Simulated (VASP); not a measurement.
Input of a VASP 6.6.1 run:

The input POSCAR:

```
Ni3Ge
1.0
    3.4921308755      0.0330371922      0.0133476459
    0.0330371922      3.5189143404     -0.0344976617
    0.0133476459     -0.0344976617      3.5199447481
Ni Ge
3 1
Direct
    0.4739496166      0.0232595574      0.5124385135
   -0.0224428142      0.4625648026      0.4958186937
    0.4663278887      0.5002115001     -0.0363427871
   -0.0032233850      0.0275891387     -0.0046931609
```

File INCAR.step1:

```
SYSTEM = Ni3Ge
PREC     = Accurate       ! precision mode
ENCUT    = 520            ! plane-wave cutoff, eV
ISMEAR   = 0              ! smearing method
SIGMA    = 0.1            ! smearing width, eV
LREAL    = .FALSE.        ! projectors in reciprocal space
LASPH    = .TRUE.         ! aspherical terms in the spheres
NELM     = 80             ! most SCF steps
NBANDS   = 30             ! bands
GGA      = PE             ! functional
ALGO     = Normal         ! electronic algorithm
EDIFF    = 1E-4           ! SCF threshold, eV
LWAVE    = .TRUE.         ! write WAVECAR
LCHARG   = .FALSE.        ! write CHGCAR
```

The input INCAR.step2:

```
SYSTEM = Ni3Ge
PREC     = Accurate       ! precision mode
ENCUT    = 520            ! plane-wave cutoff, eV
EDIFF    = 1E-6           ! SCF threshold, eV
ISMEAR   = 0              ! smearing method
SIGMA    = 0.1            ! smearing width, eV
LREAL    = .FALSE.        ! projectors in reciprocal space
LASPH    = .TRUE.         ! aspherical terms in the spheres
NELM     = 80             ! most SCF steps
ALGO     = Normal         ! electronic algorithm
ISIF     = 2              ! what is computed and relaxed
LWAVE    = .FALSE.        ! write WAVECAR
LCHARG   = .FALSE.        ! write CHGCAR
METAGGA  = R2SCAN         ! meta-GGA
LMIXTAU  = .TRUE.       
NBANDS   = 30             ! bands
ISTART   = 1
```

KPOINTS

```
Automatic mesh
0
G
  6 6 6
  0 0 0
```

Potentials or basis: VASP PAW PBE potentials, release 64 (Ni, Ge_d).

Run with:

```sh
$ cat potpaw_PBE.64/Ni/POTCAR potpaw_PBE.64/Ge_d/POTCAR > POTCAR
$ cp INCAR.step1 INCAR
$ mpirun -np 1 vasp_std > vasp.out
$ cp INCAR.step2 INCAR
$ mpirun -np 1 vasp_std > vasp.out
```

Task: Predict the pressure.

Result: 11.2 GPa.

Task: Estimate the band gap on the k mesh.

Result: Zero (bands 22 and 23 overlap by 0.25 eV).

Task: Predict the largest force.

Result: 2.520 eV/Å.

Stress tensor (GPa, compression positive):
```
11.68 -1.90 -1.19
-1.90 11.35  3.99
-1.19  3.99 10.57
```

Caveat: the cell stands under pressure; the PAW data sets were made with another functional, which shifts forces and pressure a little. Spin polarisation is off, so any magnetic state and its effect on volume and gap are missing.

The r2SCAN single point behind this (4 atoms in its input) took 15 min of wall time on one MPI rank of Intel Xeon Platinum 8259CL (Skylake/Cascade Lake). The host was shared, so the time is rough.
